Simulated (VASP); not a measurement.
# Re3Au (Pm-3m) in VASP: notebook

The runs below take Re3Au through relaxation of cell and atoms, single point, with LDA.

All numbers are computed with VASP 6.6.1; they aren't measurements. Logs are shortened: lines on timing, memory, paths and dates and some standing lists are left out, and cuts for length are marked.

### Step 1. The cell of the first run

It takes space group Pm-3m (No. 221, cubic). The conventional cell has a = 3.935 Å, b = 3.935 Å, c = 3.935 Å, α = 90.00°, β = 90.00°, γ = 90.00°. Re (site symmetry 4/mmm) has 8 Re at 2.78 Å and 4 Au at 2.78 Å within 3.7 Å. Au (site symmetry m-3m) has 12 Re at 2.78 Å within 3.7 Å.

### Step 2. Relaxation of cell and atoms, LDA

INCAR

```
ALGO = Normal ; EDIFF = 1E-7
EDIFFG = -0.01 ; ENCUT = 600
GGA_COMPAT = F ; IBRION = 2
ISIF = 3 ; ISMEAR = 0
LASPH = T ; LCHARG = F
LREAL = F ; LWAVE = F
NELM = 120 ; NELMIN = 4
NSW = 80 ; PREC = Accurate
SIGMA = 0.05
```

KPOINTS

```
k-points
0
Gamma
  5 5 5
```

POSCAR

```
Re3Au
1.0
    3.9350000000      0.0000000000      0.0000000000
    0.0000000000      3.9350000000      0.0000000000
    0.0000000000      0.0000000000      3.9350000000
Re Au
3 1
Direct
    0.0000000000      0.0000000000      0.0000000000
    0.0000000000      0.5000000000      0.5000000000
    0.5000000000      0.0000000000      0.5000000000
    0.5000000000      0.5000000000      0.0000000000
```

Potentials or basis: VASP PAW LDA potentials, release 64 (Re, Au).

Started as:

```console
> cat potpaw_LDA.64/Re/POTCAR potpaw_LDA.64/Au/POTCAR > POTCAR
> mpirun -np 1 vasp_std > vasp.out
```

OUTCAR:

```text
EDIFF = 1E-7
   EDIFFG = -0.01
   ENCUT = 600
   IBRION = 2
   ISIF = 3
   ISMEAR = 0
   LASPH = T
   LREAL = F
   NELM = 120
   NELMIN = 4
   NSW = 80
   PREC = Accurate

 ion  position               nearest neighbor table
   1  0.000  0.000  0.000-   2 2.78   3 2.78   4 2.78   2 2.78   3 2.78   2 2.78   4 2.78   2 2.78
                             3 2.78   4 2.78   3 2.78   4 2.78
   2  0.000  0.500  0.500-   1 2.78   3 2.78   4 2.78   1 2.78   4 2.78   1 2.78   3 2.78   1 2.78
                             3 2.78   4 2.78   4 2.78   3 2.78
   3  0.500  0.000  0.500-   1 2.78   2 2.78   4 2.78   1 2.78   4 2.78   2 2.78   4 2.78   4 2.78
                             1 2.78   2 2.78   1 2.78   2 2.78
   4  0.500  0.500  0.000-   1 2.78   2 2.78   3 2.78   2 2.78   3 2.78   1 2.78   3 2.78   3 2.78
                             1 2.78   2 2.78   2 2.78   1 2.78

  LATTYP: Found a simple cubic cell.
 ALAT       =     3.9350000000

  Lattice vectors:

 A1 = (   3.9350000000,   0.0000000000,   0.0000000000)
 A2 = (   0.0000000000,   3.9350000000,   0.0000000000)
 A3 = (   0.0000000000,   0.0000000000,   3.9350000000)

Analysis of symmetry for initial positions (statically):
=====================================================================
 Subroutine PRICEL returns:
 Original cell was already a primitive cell.

 Routine SETGRP: Setting up the symmetry group for a
 simple cubic supercell.

 Subroutine GETGRP returns: Found 48 space group operations
 (whereof 16 operations were pure point group operations)
 out of a pool of 48 trial point group operations.

The static configuration has the point symmetry D_4h.
 The point group associated with its full space group is O_h .

Analysis of symmetry for dynamics (positions and initial velocities):
=====================================================================
 Subroutine PRICEL returns:
 Original cell was already a primitive cell.

 Routine SETGRP: Setting up the symmetry group for a
 simple cubic supercell.

 Subroutine GETGRP returns: Found 48 space group operations
 (whereof 16 operations were pure point group operations)
 out of a pool of 48 trial point group operations.

The dynamic configuration has the point symmetry D_4h.
 The point group associated with its full space group is O_h .

 Subroutine INISYM returns: Found 48 space group operations
 (whereof 16 operations are pure point group operations),
 and found     1 'primitive' translations

----------------------------------------------------------------------------------------

                                     Primitive cell

  volume of cell :      60.9304

  direct lattice vectors                    reciprocal lattice vectors
     3.935000000  0.000000000  0.000000000     0.254129606  0.000000000  0.000000000
     0.000000000  3.935000000  0.000000000     0.000000000  0.254129606  0.000000000
     0.000000000  0.000000000  3.935000000     0.000000000  0.000000000  0.254129606

  length of vectors
     3.935000000  3.935000000  3.935000000     0.254129606  0.254129606  0.254129606

  position of ions in fractional coordinates (direct lattice)
     0.000000000  0.000000000  0.000000000
     0.000000000  0.500000000  0.500000000
     0.500000000  0.000000000  0.500000000
     0.500000000  0.500000000  0.000000000

  ion indices of the primitive-cell ions
   primitive index   ion index
                 1           1
                 2           2
                 3           3
                 4           4

----------------------------------------------------------------------------------------

 KPOINTS: k-points

Automatic generation of k-mesh.
 Grid dimensions read from file:
 generate k-points for:    5    5    5

 Generating k-lattice:

  Cartesian coordinates                     Fractional coordinates (reciprocal lattice)
     0.050825921  0.000000000  0.000000000     0.200000000  0.000000000  0.000000000
     0.000000000  0.050825921  0.000000000     0.000000000  0.200000000  0.000000000
     0.000000000  0.000000000  0.050825921     0.000000000  0.000000000  0.200000000

  Length of vectors
     0.050825921  0.050825921  0.050825921

  Shift w.r.t. Gamma in fractional coordinates (k-lattice)
     0.000000000  0.000000000  0.000000000

 Subroutine IBZKPT returns following result:
 ===========================================

 Found     10 irreducible k-points:

 Following reciprocal coordinates:
            Coordinates               Weight
  0.000000  0.000000  0.000000      1.000000
  0.200000  0.000000  0.000000      6.000000
  0.400000  0.000000  0.000000      6.000000
  0.200000  0.200000  0.000000     12.000000
  0.400000  0.200000  0.000000     24.000000
  0.400000  0.400000  0.000000     12.000000
  0.200000  0.200000  0.200000      8.000000
  0.400000  0.200000  0.200000     24.000000
  0.400000  0.400000  0.200000     24.000000
  0.400000  0.400000  0.400000      8.000000
   k-points           NKPTS =     10   k-points in BZ     NKDIM =     10   number of bands    NBANDS=     20
   number of dos      NEDOS =    301   number of ions     NIONS =      4
   total plane-waves  NPLWV =  32768
   dimension x,y,z NGX =    32 NGY =   32 NGZ =   32
   dimension x,y,z NGXF=    64 NGYF=   64 NGZF=   64
   ions per type =               3   1
   NGX,Y,Z   is equivalent  to a cutoff of  13.52, 13.52, 13.52 a.u.
   NGXF,Y,Z  is equivalent  to a cutoff of  27.04, 27.04, 27.04 a.u.
 SYSTEM =  unknown system
   PREC   = accura    normal or accurate (medium, high low for compatibility)
   ISTART =      0    job   : 0-new  1-cont  2-samecut
   ICHARG =      2    charge: 1-file 2-atom 10-const
   ISPIN  =      1    spin polarized calculation?
   LNONCOLLINEAR =      F non collinear calculations
   LSORBIT =      F    spin-orbit coupling
   LASPH  =      T    aspherical Exc in radial PAW
   ENCUT  =  600.0 eV  44.10 Ry    6.64 a.u.   7.86  7.86  7.86*2*pi/ulx,y,z
   NELM   =    120;   NELMIN=  4; NELMDL= -5     # of ELM steps
   EDIFF  = 0.1E-06   stopping-criterion for ELM
   LREAL  =      F    real-space projection
   EDIFFG = -.1E-01   stopping-criterion for IOM
   NSW    =     80    number of steps for IOM
   IBRION =      2    ionic relax: 0-MD 1-quasi-New 2-CG
   NFREE  =      1    steps in history (QN), initial steepest desc. (CG)
   ISIF   =      3    stress and relaxation
   ISYM   =      2    0-nonsym 1-usesym 2-fastsym
   POTIM  = 0.5000    time-step for ionic-motion
   TEBEG  =    0.0;   TEEND  =   0.0 temperature during run
   PSTRESS=    0.0 pullay stress
   NELECT =      32.0000    total number of electrons
   NUPDOWN=      -1.0000    fix difference up-down
   EMIN   =  10.00;   EMAX   =-10.00  energy-range for DOS
   EFERMI =   0.00;   METHOD = LEGACY
   ISMEAR =     0;   SIGMA  =   0.05  broadening in eV -4-tet -1-fermi 0-gaus
   EFERMI_NEDOS =   21; number of points for ismear=-14 and -15
   IALGO  =     38    algorithm
   IMIX   =      4    mixing-type and parameters
     AMIX     =   0.40;   BMIX     =  1.00
     AMIX_MAG =   1.60;   BMIX_MAG =  1.00
  volume/ion in A,a.u.               =      15.23       102.79
  Fermi-wavevector in a.u.,A,eV,Ry     =   1.320829  2.496006 23.736595  1.744591
  Thomas-Fermi vector in A             =   2.450627
   LORBIT       =      0    0 simple, 1 ext, 2 COOP (PROOUT), +10 PAW based schemes
   GGA     = CA    functional components
   LHFCALC =     F    Hartree Fock is set to
   AEXX    =    0.0000 exact exchange contribution
   IVDW    =     0    specifies the selected vdW correction
   LEPSILON=     F    determine dielectric tensor
   LRPA    =     F    only Hartree local field effects (RPA)
 conjugate gradient relaxation of ions
 non-spin polarized calculation
 Gauss-broadening in eV      SIGMA  =   0.05
  energy-cutoff  :      600.00
  volume of cell :       60.93
 maximum number of plane-waves:      2052
 NGX is ok and might be reduce to    32

--------------------------------------- Ionic step        1  -------------------------------------------

 number of electron      32.0000001 magnetization

 Free energy of the ion-electron system (eV)
  ---------------------------------------------------
  ext. energy  EPLUGINS =         0.00000000
  ---------------------------------------------------
  free energy    TOTEN  =       -44.35000485 eV

  energy without entropy =      -44.34345540  energy(sigma->0) =      -44.34673012

------------------------ aborting loop because EDIFF is reached ----------------------------------------

  FORCE on cell =-STRESS in cart. coord.  units (eV):
  Direction    XX          YY          ZZ          XY          YZ          ZX
  --------------------------------------------------------------------------------------
  -------------------------------------------------------------------------------------
  Total       -5.0003743     -5.0003743     -5.0003743      0.0000000     -0.0000000     -0.0000000
  in kB     -131.4858101   -131.4858101   -131.4858101      0.0000000     -0.0000000     -0.0000000
  external PRESSURE =    -131.4858101 kB  Pullay stress =       0.0000000 kB
[... 23 lines left out ...]
  energy  without entropy=      -44.3434554011  energy(sigma->0) =      -44.34673012

--------------------------------------- Ionic step        2  -------------------------------------------

 number of electron      31.9999999 magnetization

 E-fermi :  12.1056     XC(G=0): -14.7144

 val. band max:       11.6880876435   @ k =   0.4000   0.2000   0.2000
 cond. band min:      12.1065175184   @ k =   0.4000   0.2000   0.0000
 fundamental gap:      0.4184298749
 Fermi energy:        12.1055934267

 k-point     1 :       0.0000    0.0000    0.0000
  band No.  band energies     occupation
      1      -0.4513      2.00000
      2       1.8511      2.00000
      3       1.8511      2.00000
      4       2.6330      2.00000
      5       2.6330      2.00000
      6       2.6330      2.00000
[... 12 lines left out ...]
     19      14.7990      0.00000
[... 317 lines left out ...]
  energy  without entropy=      -44.4430936195  energy(sigma->0) =      -44.44636838

--------------------------------------- Ionic step        5  -------------------------------------------

 number of electron      31.9999997 magnetization

 Free energy of the ion-electron system (eV)
  ---------------------------------------------------
  ext. energy  EPLUGINS =         0.00000000
  ---------------------------------------------------
  free energy    TOTEN  =       -44.44965858 eV

  energy without entropy =      -44.44310877  energy(sigma->0) =      -44.44638368

 E-fermi :   9.6419     XC(G=0): -13.8838

 val. band max:        9.3960854489   @ k =   0.4000   0.2000   0.2000
 cond. band min:       9.6477212913   @ k =   0.2000   0.0000   0.0000
 fundamental gap:      0.2516358423
 Fermi energy:         9.6419223360

 k-point     1 :       0.0000    0.0000    0.0000
  band No.  band energies     occupation
      1      -1.4444      2.00000
      2       1.1593      2.00000
      3       1.1593      2.00000
      4       1.8175      2.00000
      5       1.8175      2.00000
      6       1.8175      2.00000
[... 12 lines left out ...]
     19      11.8021      0.00000
[... 237 lines left out ...]
  FREE ENERGIE OF THE ION-ELECTRON SYSTEM (eV)
  ---------------------------------------------------
  free  energy   TOTEN  =       -44.4496585826 eV

  energy  without entropy=      -44.4431087680  energy(sigma->0) =      -44.44638368

 reached required accuracy - stopping structural energy minimisation
```

It took 63 s on 1 thread of Intel Xeon 8481C, shared host; peak memory 0.17 GiB.

Results:

- Free energy: -44.4497 eV
- Relaxed volume: 14.64 Å³/atom
- Relaxed cell: a = 3.884 Å, b = 3.884 Å, c = 3.884 Å, α = 90.00°, β = 90.00°, γ = 90.00°
- Space group after relaxing (to 0.1 Å): Pm-3m (No. 221)
- Energy gained by relaxing: 24.9 meV/atom
- Ionic steps: 5
- Pressure after relaxing: 0.1 GPa
- Band gap on the k mesh: zero (bands 16 and 17 overlap by 2.20 eV)

Step by step:
```tsv
step	energy change (eV)	largest force (eV/Å)	pressure (GPa)	volume (Å³)
1	0.0000	0.0000	-13.15	60.93
2	1.5822	0.0000	77.15	50.56
3	-0.0992	0.0000	-0.94	58.74
4	-0.0996	0.0000	-0.20	58.62
5	-0.0997	0.0000	0.09	58.58
```

Final structure:
```cif
data_structure
_symmetry_space_group_name_H-M 'P 1'
_symmetry_Int_Tables_number 1
_cell_length_a 3.8837
_cell_length_b 3.8837
_cell_length_c 3.8837
_cell_angle_alpha 90.000
_cell_angle_beta 90.000
_cell_angle_gamma 90.000
_cell_volume 58.58
loop_
_atom_site_label
_atom_site_type_symbol
_atom_site_fract_x
_atom_site_fract_y
_atom_site_fract_z
_atom_site_occupancy
Re1 Re 0.00000 0.00000 0.00000 1
Re2 Re 0.00000 0.50000 0.50000 1
Re3 Re 0.50000 0.00000 0.50000 1
Au1 Au 0.50000 0.50000 0.00000 1
```

Caveat: spin-orbit coupling is left out, which moves the levels of the heavy elements.

### Step 3. Single point, LDA

This run uses another cell than the first one, of 14.59 Å³/atom.

INCAR

```
ALGO = Normal
EDIFF = 1E-6
ENCUT = 600
GGA = CA
GGA_COMPAT = False
ISIF = 2
ISMEAR = 0
LASPH = True
LCHARG = True
LELF = True
LREAL = False
LVHAR = True
LWAVE = False
NBANDS = 24
NELM = 120
PREC = Accurate
SIGMA = 0.05
```

KPOINTS is that of step 2.

POSCAR

```
Re3Au
1.0
    3.8791558894      0.0000000000      0.0000000000
    0.0000000000      3.8791558894      0.0000000000
    0.0000000000      0.0000000000      3.8791558894
Re Au
3 1
Direct
    0.0000000000      0.0000000000      0.0000000000
    0.0000000000      0.5000000000      0.5000000000
    0.5000000000      0.0000000000      0.5000000000
    0.5000000000      0.5000000000      0.0000000000
```

Potentials or basis: VASP PAW LDA potentials, release 64 (Re, Au).

Started as:

```console
> cat potpaw_LDA.64/Re/POTCAR potpaw_LDA.64/Au/POTCAR > POTCAR
> mpirun -np 1 vasp_std > vasp.out
```

OUTCAR:

```text
EDIFF = 1E-6
   ENCUT = 600
   GGA = CA
   ISIF = 2
   ISMEAR = 0
   LASPH = True
   LREAL = False
   NELM = 120
   PREC = Accurate

 ion  position               nearest neighbor table
   1  0.000  0.000  0.000-   2 2.74   3 2.74   4 2.74   2 2.74   3 2.74   2 2.74   4 2.74   2 2.74
                             3 2.74   4 2.74   3 2.74   4 2.74
   2  0.000  0.500  0.500-   1 2.74   3 2.74   4 2.74   1 2.74   4 2.74   1 2.74   3 2.74   1 2.74
                             3 2.74   4 2.74   4 2.74   3 2.74
   3  0.500  0.000  0.500-   1 2.74   2 2.74   4 2.74   1 2.74   4 2.74   2 2.74   4 2.74   4 2.74
                             1 2.74   2 2.74   1 2.74   2 2.74
   4  0.500  0.500  0.000-   1 2.74   2 2.74   3 2.74   2 2.74   3 2.74   1 2.74   3 2.74   3 2.74
                             1 2.74   2 2.74   2 2.74   1 2.74

  LATTYP: Found a simple cubic cell.
 ALAT       =     3.8791558894

  Lattice vectors:

 A1 = (   3.8791558894,   0.0000000000,   0.0000000000)
 A2 = (   0.0000000000,   3.8791558894,   0.0000000000)
 A3 = (   0.0000000000,   0.0000000000,   3.8791558894)

Analysis of symmetry for initial positions (statically):
[... 163 lines left out ...]
  energy without entropy =      -44.44172426  energy(sigma->0) =      -44.44499974

 E-fermi :   9.6966     XC(G=0): -13.9033

 val. band max:        9.4475467710   @ k =   0.4000   0.2000   0.2000
 cond. band min:       9.7026960906   @ k =   0.2000   0.0000   0.0000
 fundamental gap:      0.2551493196
 Fermi energy:         9.6966130381

 k-point     1 :       0.0000    0.0000    0.0000
  band No.  band energies     occupation
      1      -1.4233      2.00000
      2       1.1755      2.00000
      3       1.1755      2.00000
      4       1.8364      2.00000
      5       1.8364      2.00000
      6       1.8364      2.00000
[... 259 lines left out ...]
     23      13.4563      0.00000
     24      13.4563      0.00000

------------------------ aborting loop because EDIFF is reached ----------------------------------------

  FORCE on cell =-STRESS in cart. coord.  units (eV):
  Direction    XX          YY          ZZ          XY          YZ          ZX
  --------------------------------------------------------------------------------------
  -------------------------------------------------------------------------------------
  Total        0.5142742      0.5142742      0.5142742     -0.0000000      0.0000000      0.0000000
  in kB       14.1154144     14.1154144     14.1154144     -0.0000000      0.0000000      0.0000000
  external PRESSURE =      14.1154144 kB  Pullay stress =       0.0000000 kB

 VOLUME and BASIS-vectors are now :
 -----------------------------------------------------------------------------
  energy-cutoff  :      600.00
  volume of cell :       58.37
      direct lattice vectors                 reciprocal lattice vectors
     3.879155889  0.000000000  0.000000000     0.257788042  0.000000000  0.000000000
     0.000000000  3.879155889  0.000000000     0.000000000  0.257788042  0.000000000
     0.000000000  0.000000000  3.879155889     0.000000000  0.000000000  0.257788042

 POSITION                                       TOTAL-FORCE (eV/Angst)
 -----------------------------------------------------------------------------------
      0.00000      0.00000      0.00000         0.000000      0.000000      0.000000
      0.00000      1.93958      1.93958         0.000000      0.000000      0.000000
      1.93958      0.00000      1.93958         0.000000      0.000000      0.000000
      1.93958      1.93958      0.00000         0.000000      0.000000      0.000000
 -----------------------------------------------------------------------------------
    total drift:                                0.000000     -0.000000     -0.000000

  FREE ENERGIE OF THE ION-ELECTRON SYSTEM (eV)
  ---------------------------------------------------
  free  energy   TOTEN  =       -44.4482752231 eV

  energy  without entropy=      -44.4417242615  energy(sigma->0) =      -44.44499974
```

stdout:

```text
POSCAR found type information on POSCAR ReAu
 POSCAR found :  2 types and       4 ions
 scaLAPACK will be used
 LDA part: xc-table for (Slater(with rela. corr.)+CA(PZ))
 , standard interpolation
 POSCAR, INCAR and KPOINTS ok, starting setup
 FFT: planning ... GRIDC
 FFT: planning ... GRID_SOFT
 FFT: planning ... GRID
 WAVECAR not read
 entering main loop
```

Wall time 14 s (1 thread of Intel Xeon 8481C, shared host); peak memory 0.16 GiB.

What came out:

- Free energy: -44.4483 eV
- Pressure: 1.4 GPa
- Band gap on the k mesh: zero (bands 16 and 17 overlap by 2.21 eV)

Levels at points of the mesh, in eV from the Fermi level:
```tsv
k point	band 13	band 14	band 15	band 16	band 17	band 18	band 19	band 20
(0.00, 0.00, 0.00)	1.35	1.35	1.35	1.69	1.69	1.69	2.17	2.17
```

Caveat: spin-orbit coupling is left out, which moves the levels of the heavy elements.

The gap in the log of VASP goes by the Fermi energy; the results here count the filled bands.